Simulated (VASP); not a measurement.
# Ti (Fd-3m) in VASP: further runs

The runs below take Ti through single point, with PBE.

All numbers are computed with VASP 6.6.1; they aren't measurements. Logs are shortened: lines on timing, memory, paths and dates and some standing lists are left out, and cuts for length are marked.

**1. The cell of the first run**

The structure is cubic, space group Fd-3m (No. 227). Conventional cell: a = 5.564 Å, b = 5.564 Å, c = 5.564 Å, α = 90.00°, β = 90.00°, γ = 90.00°. Ti (site symmetry -43m) has 4 Ti at 2.41 Å within 3.2 Å.

**2. Single point, PBE (volume scaled by 0.9405)**

Contents of INCAR:

```
SYSTEM = Ti
PREC = Accurate ; ENCUT = 520
EDIFF = 1E-6 ; ISMEAR = -1
SIGMA = 0.05 ; LREAL = .False.
LASPH = .True. ; NELM = 60
ALGO = Normal ; ISIF = 2
LWAVE = .False. ; LCHARG = .True.
GGA = PE ; LELF = .True.
LVHAR = .True. ; NBANDS = 19
```

Contents of KPOINTS:

```
regular mesh
0
Gamma
  11 11 11
  0 0 0
```

Contents of POSCAR:

```
Ti
1.0
    0.0000000000      2.7820604301      2.7820604301
    2.7820604301      0.0000000000      2.7820604301
    2.7820604301      2.7820604301      0.0000000000
Ti
2
Direct
    0.0000000000      0.0000000000      0.0000000000
    0.2500000000      0.2500000000      0.2500000000
```

Potentials or basis: VASP PAW PBE potentials, release 64 (Ti_sv).

Command:

```console
$ cat potpaw_PBE.64/Ti_sv/POTCAR > POTCAR
$ mpirun -np 1 vasp_std > vasp.out
```

OUTCAR:

```text
SYSTEM = Ti
   PREC = Accurate
   ENCUT = 520
   EDIFF = 1E-6
   ISMEAR = -1
   LREAL = .False.
   LASPH = .True.
   NELM = 60
   ISIF = 2
   GGA = PE

 ion  position               nearest neighbor table
   1  0.000  0.000  0.000-   2 2.41   2 2.41   2 2.41   2 2.41
   2  0.250  0.250  0.250-   1 2.41   1 2.41   1 2.41   1 2.41

  LATTYP: Found a face centered cubic cell.
 ALAT       =     5.5641208602

  Lattice vectors:

 A1 = (   0.0000000000,   2.7820604301,   2.7820604301)
 A2 = (   2.7820604301,   0.0000000000,   2.7820604301)
 A3 = (   2.7820604301,   2.7820604301,   0.0000000000)

Analysis of symmetry for initial positions (statically):
=====================================================================
 Subroutine PRICEL returns:
 Original cell was already a primitive cell.

 Routine SETGRP: Setting up the symmetry group for a
 face centered cubic supercell.

 Subroutine GETGRP returns: Found 48 space group operations
 (whereof 24 operations were pure point group operations)
 out of a pool of 48 trial point group operations.

The static configuration has the point symmetry T_d .
 The point group associated with its full space group is O_h .

Analysis of symmetry for dynamics (positions and initial velocities):
=====================================================================
 Subroutine PRICEL returns:
 Original cell was already a primitive cell.

 Routine SETGRP: Setting up the symmetry group for a
 face centered cubic supercell.

 Subroutine GETGRP returns: Found 48 space group operations
 (whereof 24 operations were pure point group operations)
 out of a pool of 48 trial point group operations.

The dynamic configuration has the point symmetry T_d .
 The point group associated with its full space group is O_h .

 Subroutine INISYM returns: Found 48 space group operations
 (whereof 24 operations are pure point group operations),
 and found     1 'primitive' translations

----------------------------------------------------------------------------------------

                                     Primitive cell

  volume of cell :      43.0655

  direct lattice vectors                    reciprocal lattice vectors
     0.000000000  2.782060430  2.782060430    -0.179722911  0.179722911  0.179722911
     2.782060430  0.000000000  2.782060430     0.179722911 -0.179722911  0.179722911
     2.782060430  2.782060430  0.000000000     0.179722911  0.179722911 -0.179722911

  length of vectors
[... 75 lines left out ...]
   ICHARG =      2    charge: 1-file 2-atom 10-const
   ISPIN  =      1    spin polarized calculation?
   LNONCOLLINEAR =      F non collinear calculations
   LSORBIT =      F    spin-orbit coupling
   LASPH  =      T    aspherical Exc in radial PAW
   ENCUT  =  520.0 eV  38.22 Ry    6.18 a.u.   7.32  7.32  7.32*2*pi/ulx,y,z
   NELM   =     60;   NELMIN=  2; NELMDL= -5     # of ELM steps
   EDIFF  = 0.1E-05   stopping-criterion for ELM
   LREAL  =      F    real-space projection
   EDIFFG = 0.1E-04   stopping-criterion for IOM
   NSW    =      0    number of steps for IOM
   IBRION =     -1    ionic relax: 0-MD 1-quasi-New 2-CG
   NFREE  =      0    steps in history (QN), initial steepest desc. (CG)
   ISIF   =      2    stress and relaxation
   ISYM   =      2    0-nonsym 1-usesym 2-fastsym
   POTIM  = 0.5000    time-step for ionic-motion
   TEBEG  =    0.0;   TEEND  =   0.0 temperature during run
   PSTRESS=    0.0 pullay stress
   NELECT =      24.0000    total number of electrons
   NUPDOWN=      -1.0000    fix difference up-down
   EMIN   =  10.00;   EMAX   =-10.00  energy-range for DOS
   EFERMI =   0.00;   METHOD = LEGACY
   ISMEAR =    -1;   SIGMA  =   0.05  broadening in eV -4-tet -1-fermi 0-gaus
   EFERMI_NEDOS =   21; number of points for ismear=-14 and -15
   IALGO  =     38    algorithm
   IMIX   =      4    mixing-type and parameters
     AMIX     =   0.40;   BMIX     =  1.00
     AMIX_MAG =   1.60;   BMIX_MAG =  1.00
  volume/ion in A,a.u.               =      21.53       145.31
  Fermi-wavevector in a.u.,A,eV,Ry     =   1.347210  2.545858 24.694237  1.814975
  Thomas-Fermi vector in A             =   2.474979
   LORBIT       =      0    0 simple, 1 ext, 2 COOP (PROOUT), +10 PAW based schemes
   GGA     = PE    functional components
   LHFCALC =     F    Hartree Fock is set to
   AEXX    =    0.0000 exact exchange contribution
   IVDW    =     0    specifies the selected vdW correction
   LEPSILON=     F    determine dielectric tensor
   LRPA    =     F    only Hartree local field effects (RPA)
 non-spin polarized calculation
  energy-cutoff  :      520.00
  volume of cell :       43.07
 maximum number of plane-waves:      1211
 NGX is ok and might be reduce to    30
   NGX = 15   NGY = 15   NGZ = 15

 number of electron      24.0000006 magnetization

 Free energy of the ion-electron system (eV)
  ---------------------------------------------------
  ext. energy  EPLUGINS =         0.00000000
  ---------------------------------------------------
  free energy    TOTEN  =       -10.97518409 eV

  energy without entropy =      -10.91854105  energy(sigma->0) =      -10.94686257

 E-fermi :   5.8739     XC(G=0): -10.2116

 val. band max:        5.8719001204   @ k =  -0.0909   0.0909   0.0000
 cond. band min:       5.8745379211   @ k =   0.2727   0.2727   0.0000
 fundamental gap:      0.0026378006
 Fermi energy:         5.8738695208

 k-point     1 :       0.0000    0.0000    0.0000
  band No.  band energies     occupation
      1     -50.8383      2.00000
      2     -50.2302      2.00000
      3     -27.3052      2.00000
      4     -27.3052      2.00000
      5     -27.3052      2.00000
      6     -26.4603      2.00000
[... 505 lines left out ...]
      6     -26.5207      2.00000
[... 11 lines left out ...]
     18       9.4032      0.00000
     19      10.1526      0.00000

 [... further k-points ...]
[... 5 lines left out ...]
  --------------------------------------------------------------------------------------
  -------------------------------------------------------------------------------------
  Total        0.6532355      0.6532355      0.6532355      0.0000000      0.0000000      0.0000000
  in kB       24.3024837     24.3024837     24.3024837      0.0000000      0.0000000      0.0000000
  external PRESSURE =      24.3024837 kB  Pullay stress =       0.0000000 kB

 VOLUME and BASIS-vectors are now :
 -----------------------------------------------------------------------------
  energy-cutoff  :      520.00
  volume of cell :       43.07
      direct lattice vectors                 reciprocal lattice vectors
     0.000000000  2.782060430  2.782060430    -0.179722911  0.179722911  0.179722911
     2.782060430  0.000000000  2.782060430     0.179722911 -0.179722911  0.179722911
     2.782060430  2.782060430  0.000000000     0.179722911  0.179722911 -0.179722911

 POSITION                                       TOTAL-FORCE (eV/Angst)
 -----------------------------------------------------------------------------------
      0.00000      0.00000      0.00000         0.000000      0.000000      0.000000
      1.39103      1.39103      1.39103        -0.000000     -0.000000     -0.000000
 -----------------------------------------------------------------------------------
    total drift:                                0.000000      0.000000      0.000000

  FREE ENERGIE OF THE ION-ELECTRON SYSTEM (eV)
  ---------------------------------------------------
  free  energy   TOTEN  =       -10.9751840927 eV

  energy  without entropy=      -10.9185410469  energy(sigma->0) =      -10.94686257
```

It took 34 s on 1 thread of Intel Xeon Platinum 8488C (Sapphire Rapids), shared host; peak memory 0.18 GiB.

What came out:

```
Free energy            : -10.9752 eV
Pressure               : 2.4 GPa
Band gap on the k mesh : zero (band 12 reaches 5.95 eV, above the bottom of band 13 at 5.73 eV)
```

Levels at points of the mesh, in eV from the Fermi level:
```tsv
k point	band 10	band 11	band 12	band 13	band 14	band 15
(0.00, 0.00, 0.00)	-0.71	-0.71	-0.14	-0.14	-0.14	1.79
```

Caveat: the cell differs from its parent crystal (volume scaled by 0.9405).

**3. Single point, PBE (volume scaled by 0.97)**

Contents of INCAR:

```
SYSTEM = Ti
PREC = Accurate
ENCUT = 520
EDIFF = 1E-6
ISMEAR = -1
SIGMA = 0.05
LREAL = .False.
LASPH = .True.
NELM = 80
ALGO = Normal
ISIF = 2
LWAVE = .False.
LCHARG = .False.
GGA = PE
NBANDS = 19
```

Contents of KPOINTS:

```
Automatic mesh
0
Gamma
  11 11 11
  0 0 0
```

Contents of POSCAR:

```
Ti
1.0
    0.0000000000      2.8108491397      2.8108491397
    2.8108491397      0.0000000000      2.8108491397
    2.8108491397      2.8108491397      0.0000000000
Ti
2
Direct
    0.0000000000      0.0000000000      0.0000000000
    0.2500000000      0.2500000000      0.2500000000
```

Potentials or basis: VASP PAW PBE potentials, release 64 (Ti_sv).

Command:

```console
$ cat potpaw_PBE.64/Ti_sv/POTCAR > POTCAR
$ mpirun -np 1 vasp_std > vasp.out
```

It took 32 s on 1 thread of Intel Xeon Platinum 8488C (Sapphire Rapids), shared host; peak memory 0.18 GiB.

Results (log left out):

- Free energy: -10.9910 eV
- Pressure: 1.2 GPa
- Band gap on the k mesh: zero (band 12 reaches 5.67 eV, above the bottom of band 13 at 5.46 eV)

Levels at points of the mesh, in eV from the Fermi level:
| k point | band 8 | band 9 | band 10 | band 11 | band 12 | band 13 | band 14 | band 15 | band 16 | band 17 |
| --- | --- | --- | --- | --- | --- | --- | --- | --- | --- | --- |
| (0.00, 0.00, 0.00) | -32.39 | -4.85 | -0.65 | -0.65 | -0.14 | -0.14 | -0.14 | 1.74 | 1.74 | 1.74 |

Caveat: the cell differs from its parent crystal (volume scaled by 0.97).

**4. Single point, PBE**

This run uses another cell than the first one, of 22.90 Å³/atom, 1.063 times its volume.

Contents of INCAR:

```
  PREC = Accurate
  ENCUT = 520
  EDIFF = 1E-7
  ISMEAR = -1
  SIGMA = 0.05
  LREAL = False
  LASPH = True
  NELM = 100
  ALGO = Normal
  ISIF = 2
  LWAVE = False
  LCHARG = False
  GGA = PE
  NBANDS = 19
```

Contents of KPOINTS:

```
Automatic mesh
0
Gamma
  11 11 11
```

Contents of POSCAR:

```
Ti
1.0
    0.0000000000      2.8395332549      2.8395332549
    2.8395332549      0.0000000000      2.8395332549
    2.8395332549      2.8395332549      0.0000000000
Ti
2
Direct
    0.0000000000      0.0000000000      0.0000000000
    0.2500000000      0.2500000000      0.2500000000
```

Command:

```console
$ cat potpaw_PBE.64/Ti_sv/POTCAR > POTCAR
$ mpirun -np 1 vasp_std > vasp.out
```

Run time: 35 s. Hardware: 1 thread of Intel Xeon Platinum 8488C (Sapphire Rapids), shared host; peak memory 0.18 GiB.

Results (log left out):

```
Free energy            : -10.9966 eV
Pressure               : 0.0 GPa
Band gap on the k mesh : zero (band 12 reaches 5.40 eV, above the bottom of band 13 at 5.21 eV)
```

Levels at points of the mesh, in eV from the Fermi level:
```csv
k point,band 9,band 10,band 11,band 12,band 13,band 14,band 15,band 16
"(0.00, 0.00, 0.00)",-4.80,-0.61,-0.61,-0.14,-0.14,-0.14,1.68,1.68
```

**5. Single point, PBE**

This run uses another cell than the first one, of 22.90 Å³/atom, 1.063 times its volume.

Contents of INCAR:

```
PREC     = Accurate       # precision mode
ENCUT    = 520            # plane-wave cutoff, eV
EDIFF    = 1E-7           # SCF threshold, eV
ISMEAR   = -1             # smearing method
SIGMA    = 0.05           # smearing width, eV
LREAL    = F              # projectors in reciprocal space
LASPH    = T              # aspherical terms in the spheres
NELM     = 80             # most SCF steps
ALGO     = Normal         # electronic algorithm
ISIF     = 2              # what is computed and relaxed
LWAVE    = F              # write WAVECAR
LCHARG   = F              # write CHGCAR
GGA      = PE             # functional
NBANDS   = 19             # bands
```

Contents of KPOINTS:

```
regular mesh
0
Gamma
  11 11 11
```

Contents of POSCAR:

```
Ti
1.0
    0.0000000000      2.8395332550      2.8395332550
    2.8395332550      0.0000000000      2.8395332550
    2.8395332550      2.8395332550      0.0000000000
Ti
2
Direct
    0.0000000000      0.0000000000      0.0000000000
    0.2500000000      0.2500000000      0.2500000000
```

Command:

```console
$ cat potpaw_PBE.64/Ti_sv/POTCAR > POTCAR
$ mpirun -np 1 vasp_std > vasp.out
```

Wall time 41 s (1 thread of Intel Xeon Platinum 8488C (Sapphire Rapids), shared host); peak memory 0.18 GiB.

It converged, with:

* Free energy: -10.9966 eV
* Pressure: 0.0 GPa
* Band gap on the k mesh: zero (band 12 reaches 5.40 eV, above the bottom of band 13 at 5.21 eV)

Levels at points of the mesh, in eV from the Fermi level:
```csv
k point,band 9,band 10,band 11,band 12,band 13,band 14,band 15,band 16
"(0.00, 0.00, 0.00)",-4.80,-0.61,-0.61,-0.14,-0.14,-0.14,1.68,1.68
```

**6. Single point, PBE (volume scaled by 1.03)**

Contents of INCAR:

```
SYSTEM = Ti
PREC     = Accurate       ! precision mode
ENCUT    = 520            ! plane-wave cutoff, eV
EDIFF    = 1E-6           ! SCF threshold, eV
ISMEAR   = -1             ! smearing method
SIGMA    = 0.05           ! smearing width, eV
LREAL    = .False.        ! projectors in reciprocal space
LASPH    = .True.         ! aspherical terms in the spheres
NELM     = 60             ! most SCF steps
ALGO     = Normal         ! electronic algorithm
ISIF     = 2              ! what is computed and relaxed
LWAVE    = .False.        ! write WAVECAR
LCHARG   = .False.        ! write CHGCAR
GGA      = PE             ! functional
NBANDS   = 19             ! bands
```

Contents of KPOINTS:

```
Automatic mesh
0
Gamma
  11 11 11
  0 0 0
```

Contents of POSCAR:

```
Ti
1.0
    0.0000000000      2.8676492741      2.8676492741
    2.8676492741      0.0000000000      2.8676492741
    2.8676492741      2.8676492741      0.0000000000
Ti
2
Direct
    0.0000000000      0.0000000000      0.0000000000
    0.2500000000      0.2500000000      0.2500000000
```

Potentials or basis: VASP PAW PBE potentials, release 64 (Ti_sv).

Command:

```console
$ cat potpaw_PBE.64/Ti_sv/POTCAR > POTCAR
$ mpirun -np 1 vasp_std > vasp.out
```

OUTCAR:

```text
SYSTEM = Ti
   PREC = Accurate
   ENCUT = 520
   EDIFF = 1E-6
   ISMEAR = -1
   LREAL = .False.
   LASPH = .True.
   NELM = 60
   ISIF = 2
   GGA = PE

 ion  position               nearest neighbor table
   1  0.000  0.000  0.000-   2 2.48   2 2.48   2 2.48   2 2.48
   2  0.250  0.250  0.250-   1 2.48   1 2.48   1 2.48   1 2.48

  LATTYP: Found a face centered cubic cell.
 ALAT       =     5.7352985482

  Lattice vectors:

 A1 = (   0.0000000000,   2.8676492741,   2.8676492741)
 A2 = (   2.8676492741,   0.0000000000,   2.8676492741)
 A3 = (   2.8676492741,   2.8676492741,   0.0000000000)

Analysis of symmetry for initial positions (statically):
=====================================================================
 Subroutine PRICEL returns:
 Original cell was already a primitive cell.

 Routine SETGRP: Setting up the symmetry group for a
 face centered cubic supercell.

 Subroutine GETGRP returns: Found 48 space group operations
 (whereof 24 operations were pure point group operations)
 out of a pool of 48 trial point group operations.

The static configuration has the point symmetry T_d .
[... 154 lines left out ...]

 Free energy of the ion-electron system (eV)
  ---------------------------------------------------
  ext. energy  EPLUGINS =         0.00000000
  ---------------------------------------------------
  free energy    TOTEN  =       -10.99267935 eV

  energy without entropy =      -10.92930204  energy(sigma->0) =      -10.96099070

 E-fermi :   5.1144     XC(G=0):  -9.8260

 val. band max:        5.1081803552   @ k =   0.4545   0.2727   0.0909
 cond. band min:       5.1152755625   @ k =   0.3636   0.2727   0.0000
 fundamental gap:      0.0070952073
 Fermi energy:         5.1144318271

 k-point     1 :       0.0000    0.0000    0.0000
  band No.  band energies     occupation
      1     -51.6259      2.00000
      2     -51.1758      2.00000
      3     -28.0655      2.00000
      4     -28.0655      2.00000
      5     -28.0655      2.00000
      6     -27.3908      2.00000
[... 505 lines left out ...]
      6     -27.4421      2.00000
[... 11 lines left out ...]
     18       8.3405      0.00000
     19       8.9988      0.00000

 [... further k-points ...]
[... 5 lines left out ...]
  --------------------------------------------------------------------------------------
  -------------------------------------------------------------------------------------
  Total       -0.2964473     -0.2964473     -0.2964473      0.0000000      0.0000000      0.0000000
  in kB      -10.0704771    -10.0704771    -10.0704771      0.0000000      0.0000000      0.0000000
  external PRESSURE =     -10.0704771 kB  Pullay stress =       0.0000000 kB

 VOLUME and BASIS-vectors are now :
 -----------------------------------------------------------------------------
  energy-cutoff  :      520.00
  volume of cell :       47.16
      direct lattice vectors                 reciprocal lattice vectors
     0.000000000  2.867649274  2.867649274    -0.174358840  0.174358840  0.174358840
     2.867649274  0.000000000  2.867649274     0.174358840 -0.174358840  0.174358840
     2.867649274  2.867649274  0.000000000     0.174358840  0.174358840 -0.174358840

 POSITION                                       TOTAL-FORCE (eV/Angst)
 -----------------------------------------------------------------------------------
      0.00000      0.00000      0.00000         0.000000      0.000000      0.000000
      1.43382      1.43382      1.43382        -0.000000     -0.000000     -0.000000
 -----------------------------------------------------------------------------------
    total drift:                                0.000000      0.000000      0.000000

  FREE ENERGIE OF THE ION-ELECTRON SYSTEM (eV)
  ---------------------------------------------------
  free  energy   TOTEN  =       -10.9926793548 eV

  energy  without entropy=      -10.9293020442  energy(sigma->0) =      -10.96099070
```

stdout:

```text
POSCAR found type information on POSCAR Ti
 POSCAR found :  1 types and       2 ions
 scaLAPACK will be used
 LDA part: xc-table for (Slater+PW92), standard interpolation
 POSCAR, INCAR and KPOINTS ok, starting setup
 FFT: planning ... GRIDC
 FFT: planning ... GRID_SOFT
 FFT: planning ... GRID
 WAVECAR not read
 entering main loop
```

It took 37 s on 1 thread of Intel Xeon Platinum 8488C (Sapphire Rapids), shared host; peak memory 0.18 GiB.

Results:

| Item | Value |
| --- | --- |
| Free energy | -10.9927 eV |
| Pressure | -1.0 GPa |
| Band gap on the k mesh | zero (band 12 reaches 5.15 eV, above the bottom of band 13 at 4.97 eV) |

Caveat: the cell differs from its parent crystal (volume scaled by 1.03).

**7. Overview**

```tsv
cell	gap on the mesh (eV)	pressure (GPa)
a = 3.934 Å, angles 60.0°, 2 atoms	none	2.4
a = 3.975 Å, angles 60.0°, 2 atoms	none	1.2
a = 4.016 Å, angles 60.0°, 2 atoms	none	0.0
a = 4.055 Å, angles 60.0°, 2 atoms	none	-1.0
```

Alike in all rows: task single point; level PBE; potentials or basis VASP PAW PBE potentials, release 64 (Ti_sv); no spin polarisation; k mesh 11 × 11 × 11; cutoff (eV) 520; smearing fermi-dirac 0.05 eV.

Absolute energies hang on the potentials; compare differences alone.
